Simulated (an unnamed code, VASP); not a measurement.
**Two plane-wave programs on InAs**

File INCAR:

```
SYSTEM = InAs
PREC = Accurate
ENCUT = 400
EDIFF = 1E-6
ISMEAR = 0
SIGMA = 0.05
LREAL = .FALSE.
LASPH = .TRUE.
NELM = 120
ALGO = Normal
ISIF = 2
LWAVE = .FALSE.
LCHARG = .FALSE.
LDIPOL = .TRUE.
IDIPOL = 3
DIPOL = 0.5 0.5 0.390
GGA = PE
IVDW = 12
NBANDS = 26
GGA_COMPAT = .FALSE.
NELMDL = -8
```

KPOINTS

```
regular mesh
0
G
  6 6 1
  0 0 0
```

Contents of POSCAR:

```
InAs
1.0
    4.3353547912      0.0000000000      0.0000000000
   -2.1676773956      3.7545273836      0.0000000000
    0.0000000000      0.0000000000     18.8390652132
In As
2 2
Direct
    0.3333333333      0.6666666667      0.2744049425
    0.2222222222      1.1111111111      0.5403168946
    0.6666666667      0.3333333333      0.2388653550
    0.5555555556      0.7777777778      0.5047773071
```

Input for the unnamed code:

```yaml
crystal:
  lattice:
    - [4.3353547912, 0.0, 0.0]
    - [-2.1676773956, 3.7545273836, 0.0]
    - [0.0, 0.0, 18.8390652132]
  atoms:
    - { symbol: In, position: [0.3333333333, 0.6666666667, 0.2744049425] }
    - { symbol: As, position: [0.6666666667, 0.3333333333, 0.238865355] }
    - { symbol: In, position: [0.2222222222, 1.1111111111, 0.5403168946] }
    - { symbol: As, position: [0.5555555556, 0.7777777778, 0.5047773071] }
basis:
  ecutwfc: 420
kpoints:
  mp_grid: { grid: [6, 6, 1] }
hamiltonian:
  xc: pbe
  pseudopotentials: { kind: paw, paw: { folder: soft_1 } }
  dispersion: d3bj
scf:
  occupations: { method: gaussian, width: 0.05 }
output:
  forces: true
  eigenvalues: true
efield:
  axis: 3
  dipole_correction: true
  ramp_width: 0.04
```

Alike in both runs: task single point; functional PBE; dispersion D3(BJ); k mesh 6 × 6 × 1; occupations gaussian, width 0.05 eV; no spin polarisation.

|  | VASP | unnamed code |
| --- | --- | --- |
| version | VASP 6.6.1 | unnamed code |
| potentials or method | VASP PAW PBE potentials, release 64 (In_d, As), cutoff 400 eV | scalar-relativistic, plane waves, PAW |
| valence electrons in the cell | 36 | 56 |

```tsv
	VASP	unnamed code	unnamed code less VASP
gap on the k mesh at the Fermi level (eV)	0.07	0.07	+0.001
least direct gap on the mesh (eV)	0.07	0.07	+0.001
rms of the force components (eV/Å)	0.057	0.057	-0.0009
```

VASP's potentials hold 36 valence electrons a cell and the unnamed code's 56, so a difference there can come from the potentials and not from the codes.

How long it took:

- unnamed code: 12 s of wall time on 1 thread of an Arm Neoverse V2, started by `dft run input.yaml --threads 1 --pin off --max-ram 3072MiB --backend cpu --events-out ev --progress --plain --runs-dir out`.

Each time is that of a single run on a shared host, so it is rough. A run may also have computed things that aren't shown. The unnamed code was a development build.
